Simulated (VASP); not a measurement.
A run of VASP 6.6.1 is set up as follows.

Contents of INCAR:

```
PREC = Accurate
ENCUT = 520
EDIFF = 1E-6
ISMEAR = 0
SIGMA = 0.05
LREAL = F
LASPH = T
NELM = 100
ALGO = Normal
ISIF = 2
LWAVE = F
LCHARG = T
GGA = PS
LELF = T
LVHAR = T
NBANDS = 41
```

File KPOINTS:

```
Automatic mesh
0
Gamma
  6 8 6
```

File POSCAR:

```
AlGa3N4
1.0
    5.3344449405     -0.0770845558     -0.4239412457
   -0.0474444018      3.5662579811      0.0356295024
   -0.4555004697      0.0617273552      5.3998367465
Al Ga N
1 3 4
Direct
    0.0185357248      0.5103508198      0.6674537835
    0.4893602809      0.5137251151      0.3443162987
    0.4983562619      0.0119212008      0.8692157286
    0.9984035343     -0.0124668267      0.1403614594
    0.1035791508      0.5340111599      0.3170388130
    0.1223092199      0.0135230951      0.8212651934
    0.6273293030     -0.0442009574      0.1670861842
    0.6297265344      0.4731363933      0.6732635392
```

Potentials or basis: VASP PAW PBE potentials, release 64 (Al, Ga_d, N).

Run with:

```bash
$ cat potpaw_PBE.64/Al/POTCAR potpaw_PBE.64/Ga_d/POTCAR potpaw_PBE.64/N/POTCAR > POTCAR
$ mpirun -np 1 vasp_std > vasp.out
```

Problem. Predict the largest force.

Solution. 7.110 eV/Å.

Problem. Estimate the band gap on the k mesh.

Solution. 0.89 eV.

Forces in eV/Å, atoms in the order of the input:
```
Al  -1.178 -0.116 -0.725
Ga  -0.342  0.141 -0.967
Ga  -1.574  0.892 -6.875
Ga  -0.471  0.777  1.004
N    0.971 -1.380  0.732
N   -0.136 -0.093 -0.693
N    1.768 -0.152  5.677
N    0.962 -0.071  1.847
```

Caveat: the cell differs from its parent crystal (atoms moved at random and the cell strained at random); the PAW data sets were made with another functional, which shifts forces and pressure a little.

Time and hardware: the PBEsol single point behind this (8 atoms in its input) needed 11 min of wall time on one MPI rank of Intel Xeon (Emerald Rapids). The host was shared, so the time is rough.
